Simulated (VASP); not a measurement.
# BeH2 (C2/c) in VASP: relaxation of cell and atoms with PBE

Aim: the relaxation of cell and atoms of BeH2 with PBE.

All numbers are computed with VASP 6.6.1; they aren't measurements. Logs are shortened: lines on timing, memory, paths and dates and some standing lists are left out, and cuts for length are marked.

### 1 The cell of the first run

Symmetry: C2/c, No. 15, monoclinic system. The conventional cell has a = 4.957 Å, b = 4.278 Å, c = 4.298 Å, α = 90.00°, β = 119.14°, γ = 90.00°. Within 2.2 Å of Be (site symmetry -1) lie 4 H at 1.68 Å. Within 2.2 Å of H (site symmetry 1) lie 2 Be at 1.68 Å and 2 H at 1.71 Å.

The cell was built from a structure type or drawn by symmetry, and may not be a known phase.

### 2 Relaxation of cell and atoms, PBE

File INCAR:

```
  PREC = Accurate
  ENCUT = 600
  EDIFF = 1E-7
  ISMEAR = 0
  SIGMA = 0.15
  LREAL = False
  LASPH = True
  NELM = 120
  ALGO = Normal
  ISIF = 3
  LWAVE = False
  LCHARG = False
  GGA = PE
  IBRION = 2
  NSW = 36
  EDIFFG = -0.08
  GGA_COMPAT = False
  NELMIN = 4
```

File KPOINTS:

```
regular mesh
0
Gamma
  4 4 3
```

File POSCAR:

```
BeH2
1.0
    2.4784253000     -2.1388451600      0.0000000000
    2.4784253000      2.1388451600      0.0000000000
   -2.0927792300      0.0000000000      3.7544872300
Be H
2 4
Direct
    0.0000000000      0.5000000000      0.5000000000
    0.5000000000      0.0000000000      0.0000000000
    0.5800316900      0.8107200900      0.3335585600
    0.1892799100      0.4199683100      0.1664414400
    0.8107200900      0.5800316900      0.8335585600
    0.4199683100      0.1892799100      0.6664414400
```

Potentials or basis: VASP PAW PBE potentials, release 64 (Be, H).

On the command line:

```sh
$ cat potpaw_PBE.64/Be/POTCAR potpaw_PBE.64/H/POTCAR > POTCAR
$ mpirun -np 1 vasp_std > vasp.out
```

OUTCAR:

```text
PREC = Accurate
   ENCUT = 600
   EDIFF = 1E-7
   ISMEAR = 0
   LREAL = False
   LASPH = True
   NELM = 120
   ISIF = 3
   GGA = PE
   IBRION = 2
   NSW = 36
   EDIFFG = -0.08
   NELMIN = 4

 ion  position               nearest neighbor table
   1  0.000  0.500  0.500-   2 2.36   2 2.36
   2  0.500  0.000  0.000-   1 2.36   1 2.36
   3  0.580  0.811  0.334-
   4  0.189  0.420  0.166-
   5  0.811  0.580  0.834-
   6  0.420  0.189  0.666-

  LATTYP: Found a base centered monoclinic cell.
 ALAT       =     4.9568506000
 B/A-ratio  =     0.8629855255
 C/A-ratio  =     0.8671554610
 COS(beta)  =    -0.4868785298

  Lattice vectors:

 A1 = (   2.4784253000,  -2.1388451600,   0.0000000000)
 A2 = (   2.4784253000,   2.1388451600,   0.0000000000)
 A3 = (  -2.0927792300,   0.0000000000,   3.7544872300)

Analysis of symmetry for initial positions (statically):
=====================================================================
 Subroutine PRICEL returns:
 Original cell was already a primitive cell.

 Routine SETGRP: Setting up the symmetry group for a
 base centered monoclinic supercell.

 Subroutine GETGRP returns: Found  4 space group operations
 (whereof  2 operations were pure point group operations)
 out of a pool of  4 trial point group operations.

The static configuration has the point symmetry S_2 .
 The point group associated with its full space group is C_2h.

Analysis of symmetry for dynamics (positions and initial velocities):
=====================================================================
 Subroutine PRICEL returns:
 Original cell was already a primitive cell.

 Routine SETGRP: Setting up the symmetry group for a
 base centered monoclinic supercell.

 Subroutine GETGRP returns: Found  4 space group operations
 (whereof  2 operations were pure point group operations)
 out of a pool of  4 trial point group operations.

The dynamic configuration has the point symmetry S_2 .
 The point group associated with its full space group is C_2h.

 Subroutine INISYM returns: Found  4 space group operations
 (whereof  2 operations are pure point group operations),
 and found     1 'primitive' translations

----------------------------------------------------------------------------------------

                                     Primitive cell

  volume of cell :      39.8048

  direct lattice vectors                    reciprocal lattice vectors
     2.478425300 -2.138845160  0.000000000     0.201741001 -0.233771013  0.112451941
     2.478425300  2.138845160  0.000000000     0.201741001  0.233771013  0.112451941
    -2.092779230  0.000000000  3.754487230     0.000000000  0.000000000  0.266347956

  length of vectors
     3.273721214  3.273721214  4.298360067     0.328624036  0.328624036  0.266347956

  position of ions in fractional coordinates (direct lattice)
     1.000000000  0.500000000  0.500000000
     0.500000000  1.000000000  0.000000000
     0.580031690  0.810720090  0.333558560
     0.189279910  0.419968310  0.166441440
     0.810720090  0.580031690  0.833558560
     0.419968310  0.189279910  0.666441440

  ion indices of the primitive-cell ions
   primitive index   ion index
                 1           1
                 2           2
                 3           3
                 4           4
                 5           5
                 6           6

----------------------------------------------------------------------------------------

 KPOINTS: regular mesh

Automatic generation of k-mesh.
 Grid dimensions read from file:
 generate k-points for:    4    4    3

 Generating k-lattice:

  Cartesian coordinates                     Fractional coordinates (reciprocal lattice)
     0.050435250 -0.058442753  0.028112985     0.250000000 -0.000000000  0.000000000
     0.050435250  0.058442753  0.028112985    -0.000000000  0.250000000  0.000000000
     0.000000000  0.000000000  0.088782652     0.000000000  0.000000000  0.333333333

  Length of vectors
     0.082156009  0.082156009  0.088782652

  Shift w.r.t. Gamma in fractional coordinates (k-lattice)
     0.000000000  0.000000000  0.000000000

 Subroutine IBZKPT returns following result:
 ===========================================

 Found     17 irreducible k-points:

 Following reciprocal coordinates:
            Coordinates               Weight
  0.000000  0.000000  0.000000      1.000000
  0.250000 -0.000000  0.000000      4.000000
  0.500000 -0.000000  0.000000      2.000000
  0.250000  0.250000  0.000000      2.000000
  0.500000  0.250000 -0.000000      4.000000
 -0.250000  0.250000  0.000000      2.000000
[... 9 lines left out ...]
 -0.250000  0.500000  0.333333      4.000000
 -0.250000 -0.250000  0.333333      2.000000
   k-points           NKPTS =     17   k-points in BZ     NKDIM =     17   number of bands    NBANDS=      8
   number of dos      NEDOS =    301   number of ions     NIONS =      6
   total plane-waves  NPLWV =  28224
   dimension x,y,z NGX =    28 NGY =   28 NGZ =   36
   dimension x,y,z NGXF=    56 NGYF=   56 NGZF=   72
   ions per type =               2   4
   NGX,Y,Z   is equivalent  to a cutoff of  14.22, 14.22, 13.92 a.u.
   NGXF,Y,Z  is equivalent  to a cutoff of  28.44, 28.44, 27.85 a.u.
 SYSTEM =  unknown system
   PREC   = accura    normal or accurate (medium, high low for compatibility)
   ISTART =      0    job   : 0-new  1-cont  2-samecut
   ICHARG =      2    charge: 1-file 2-atom 10-const
   ISPIN  =      1    spin polarized calculation?
   LNONCOLLINEAR =      F non collinear calculations
   LSORBIT =      F    spin-orbit coupling
   LASPH  =      T    aspherical Exc in radial PAW
   ENCUT  =  600.0 eV  44.10 Ry    6.64 a.u.   6.54  6.54  8.58*2*pi/ulx,y,z
   NELM   =    120;   NELMIN=  4; NELMDL= -5     # of ELM steps
   EDIFF  = 0.1E-06   stopping-criterion for ELM
   LREAL  =      F    real-space projection
   EDIFFG = -.8E-01   stopping-criterion for IOM
   NSW    =     36    number of steps for IOM
   IBRION =      2    ionic relax: 0-MD 1-quasi-New 2-CG
   NFREE  =      1    steps in history (QN), initial steepest desc. (CG)
   ISIF   =      3    stress and relaxation
   ISYM   =      2    0-nonsym 1-usesym 2-fastsym
   POTIM  = 0.5000    time-step for ionic-motion
   TEBEG  =    0.0;   TEEND  =   0.0 temperature during run
   PSTRESS=    0.0 pullay stress
   NELECT =       8.0000    total number of electrons
   NUPDOWN=      -1.0000    fix difference up-down
   EMIN   =  10.00;   EMAX   =-10.00  energy-range for DOS
   EFERMI =   0.00;   METHOD = LEGACY
   ISMEAR =     0;   SIGMA  =   0.15  broadening in eV -4-tet -1-fermi 0-gaus
   EFERMI_NEDOS =   21; number of points for ismear=-14 and -15
   IALGO  =     38    algorithm
   IMIX   =      4    mixing-type and parameters
     AMIX     =   0.40;   BMIX     =  1.00
     AMIX_MAG =   1.60;   BMIX_MAG =  1.00
  volume/ion in A,a.u.               =       6.63        44.77
  Fermi-wavevector in a.u.,A,eV,Ry     =   0.958943  1.812140 12.511538  0.919572
  Thomas-Fermi vector in A             =   2.088095
   LORBIT       =      0    0 simple, 1 ext, 2 COOP (PROOUT), +10 PAW based schemes
   GGA     = PE    functional components
   LHFCALC =     F    Hartree Fock is set to
   AEXX    =    0.0000 exact exchange contribution
   IVDW    =     0    specifies the selected vdW correction
   LEPSILON=     F    determine dielectric tensor
   LRPA    =     F    only Hartree local field effects (RPA)
 conjugate gradient relaxation of ions
 non-spin polarized calculation
 Gauss-broadening in eV      SIGMA  =   0.15
  energy-cutoff  :      600.00
  volume of cell :       39.80
 maximum number of plane-waves:      1344
 NGX is ok and might be reduce to    28
   NGX = 13   NGY = 13   NGZ = 17

--------------------------------------- Ionic step        1  -------------------------------------------

 number of electron       8.0000000 magnetization

 Free energy of the ion-electron system (eV)
  ---------------------------------------------------
  ext. energy  EPLUGINS =         0.00000000
  ---------------------------------------------------
  free energy    TOTEN  =       -17.29132258 eV

  energy without entropy =      -17.27716032  energy(sigma->0) =      -17.28424145

------------------------ aborting loop because EDIFF is reached ----------------------------------------

  FORCE on cell =-STRESS in cart. coord.  units (eV):
  Direction    XX          YY          ZZ          XY          YZ          ZX
  --------------------------------------------------------------------------------------
  -------------------------------------------------------------------------------------
  Total       -2.1287357     -3.7212561     -1.7973894      0.0000000      0.0000000      3.1042825
  in kB      -85.6833680   -149.7836259    -72.3464033      0.0000000      0.0000000    124.9499271
  external PRESSURE =    -102.6044657 kB  Pullay stress =       0.0000000 kB
[... 101 lines left out ...]
  FREE ENERGIE OF THE ION-ELECTRON SYSTEM (eV)
  ---------------------------------------------------
  free  energy   TOTEN  =       -18.1387666026 eV

  energy  without entropy=      -18.1250705347  energy(sigma->0) =      -18.13191857

 E-fermi :   2.9746     XC(G=0):  -9.3930

 val. band max:        2.2311878324   @ k =   0.5000   0.2500   0.3333
 cond. band min:       3.0461531762   @ k =  -0.2500   0.0000   0.3333
 fundamental gap:      0.8149653439
 Fermi energy:         2.9746127345

 k-point     1 :       0.0000    0.0000    0.0000
  band No.  band energies     occupation
      1      -8.4970      2.00000
      2      -3.1586      2.00000
      3       0.7413      2.00000
      4       1.3131      2.00000
      5       8.1854      0.00000
      6       8.2319      0.00000
      7       8.9410      0.00000
      8      10.8036      0.00000
[... 166 lines left out ...]
 k-point    17 :      -0.2500   -0.2500    0.3333
  band No.  band energies     occupation
      1      -6.8329      2.00000
      2      -2.3891      2.00000
      3      -1.1553      2.00000
      4       1.0572      2.00000
      5       4.1431      0.00000
      6       6.4911      0.00000
      7       7.0493      0.00000
      8      10.5609      0.00000

[... ionic steps 4 to 27 ...]

--------------------------------------- Ionic step       28  -------------------------------------------

 number of electron       8.0000000 magnetization

------------------------ aborting loop because EDIFF is reached ----------------------------------------

  FORCE on cell =-STRESS in cart. coord.  units (eV):
  Direction    XX          YY          ZZ          XY          YZ          ZX
  --------------------------------------------------------------------------------------
  -------------------------------------------------------------------------------------
  Total        0.1152569      0.2116379      0.1554433      0.0000000      0.0000000      0.0404763
  in kB        4.9906689      9.1640048      6.7307593      0.0000000      0.0000000      1.7526415
  external PRESSURE =       6.9618110 kB  Pullay stress =       0.0000000 kB
[... 65 lines left out ...]
  energy  without entropy=      -19.2889512637  energy(sigma->0) =      -19.29176004

--------------------------------------- Ionic step       30  -------------------------------------------

 number of electron       7.9999999 magnetization

 Free energy of the ion-electron system (eV)
  ---------------------------------------------------
  ext. energy  EPLUGINS =         0.00000000
  ---------------------------------------------------
  free energy    TOTEN  =       -19.30157567 eV

  energy without entropy =      -19.29595812  energy(sigma->0) =      -19.29876690

 E-fermi :   2.5750     XC(G=0):  -9.2265

 val. band max:        1.9384433409   @ k =   0.5000   0.2500   0.3333
 cond. band min:       2.6465033797   @ k =  -0.2500   0.0000   0.3333
 fundamental gap:      0.7080600387
 Fermi energy:         2.5749629386

 k-point     1 :       0.0000    0.0000    0.0000
  band No.  band energies     occupation
      1      -8.4679      2.00000
      2      -3.3588      2.00000
      3       0.4564      2.00000
      4       0.9720      2.00000
      5       7.6767      0.00000
      6       7.7971      0.00000
      7       8.5607      0.00000
      8      10.3910      0.00000
[... 207 lines left out ...]
  FREE ENERGIE OF THE ION-ELECTRON SYSTEM (eV)
  ---------------------------------------------------
  free  energy   TOTEN  =       -19.3015756721 eV

  energy  without entropy=      -19.2959581228  energy(sigma->0) =      -19.29876690

 reached required accuracy - stopping structural energy minimisation
```

It took 4.8 min on 1 thread of Intel Xeon 8259CL, shared host; peak memory 0.17 GiB.

Results:

| Property | Result |
| --- | --- |
| Free energy | -19.3016 eV |
| Relaxed volume | 6.28 Å³/atom |
| Relaxed cell | a = 3.071 Å, b = 3.071 Å, c = 4.881 Å, α = 113.56°, β = 113.56°, γ = 91.55° |
| Space group after relaxing (to 0.1 Å) | C2/c (No. 15) |
| Energy gained by relaxing | 335.0 meV/atom |
| Ionic steps | 30 |
| Pressure after relaxing | 0.2 GPa |
| Largest force after relaxing | 0.066 eV/Å |
| Band gap on the k mesh | zero (bands 4 and 5 overlap by 1.50 eV) |

Forces in eV/Å, atoms in the order of the input:
```
Be   0.000  0.000  0.000
Be   0.000  0.000  0.000
H    0.054  0.009 -0.036
H   -0.054  0.009  0.036
H    0.054 -0.009 -0.036
H   -0.054 -0.009  0.036
```

The path:
```
step  energy change (eV)  largest force (eV/Å)  pressure (GPa)  volume (Å³)
   1              0.0000                1.1763          -10.26        39.80
   2             -0.5184                0.9994           -5.40        37.38
   3             -0.8474                0.6073            4.68        34.35
   4             -0.8522                0.5284            7.61        33.71
   5             -1.0250                0.5080            6.69        34.66
   6             -1.4219                0.3751            2.96        37.51
   7             -1.1577                0.4582           -5.94        43.29
   8             -1.4912                0.2338           -0.01        39.25
   9             -1.5455                0.1736           -1.83        39.63
  10             -1.5486                0.1797           -2.30        39.73
  11             -1.5863                0.1701           -0.26        38.42
  12             -1.5976                0.1982            1.74        37.35
  13             -1.6249                0.1947            1.50        37.09
  14             -1.6856                0.2035            1.22        36.24
  15             -1.6068                0.5423            4.09        34.28
  16             -1.6924                0.2439            1.75        35.63
  17             -1.7319                0.2153           -0.05        36.08
  18             -1.7712                0.2081           -3.60        37.16
  19             -1.8042                0.1579           -2.80        36.92
  20             -1.9069                0.0945            0.28        36.18
  21             -1.8742                0.3983           10.41        34.54
  22             -1.9490                0.1788            3.38        35.60
  23             -1.9515                0.2169            4.66        35.39
  24             -1.9638                0.1716            5.13        35.46
  25             -1.9652                0.1483            5.46        35.50
  26             -1.9821                0.0672            4.05        35.92
  27             -1.9990                0.2103            0.19        37.18
  28             -1.9996                0.1776            0.70        37.00
  29             -2.0032                0.1496            0.56        37.18
  30             -2.0103                0.0659            0.17        37.71
```

Final structure:
```
Be H
1.0
     2.12709   -2.20060   -0.25169
     2.12709    2.20060   -0.25169
    -2.30789    0.00000    4.30086
Be H
2 4
Direct
  0.00000 0.50000 0.50000
  0.50000 0.00000 0.00000
  0.62461 0.02497 0.34057
  0.97503 0.37539 0.15943
  0.02497 0.62461 0.84057
  0.37539 0.97503 0.65943
```

Levels at points of the mesh, in eV from the Fermi level:
| k point | band 2 | band 3 | band 4 | band 5 | band 6 | band 7 |
| --- | --- | --- | --- | --- | --- | --- |
| (0.00, 0.00, 0.00) | -5.93 | -2.12 | -1.60 | 5.10 | 5.22 | 5.99 |
| (0.50, 0.00, 0.00) | -6.94 | -4.88 | -4.36 | 5.08 | 5.23 | 7.12 |
| (0.50, 0.50, 0.00) | -5.88 | -4.80 | -1.67 | -1.43 | 1.65 | 3.97 |

Caveat: the k points lie up to 0.57 Å⁻¹ apart in the final cell, too coarse for converged energies and pressures of a metal; the relaxation stopped at a loose force limit of 0.08 eV/Å, so its end isn't a converged minimum.
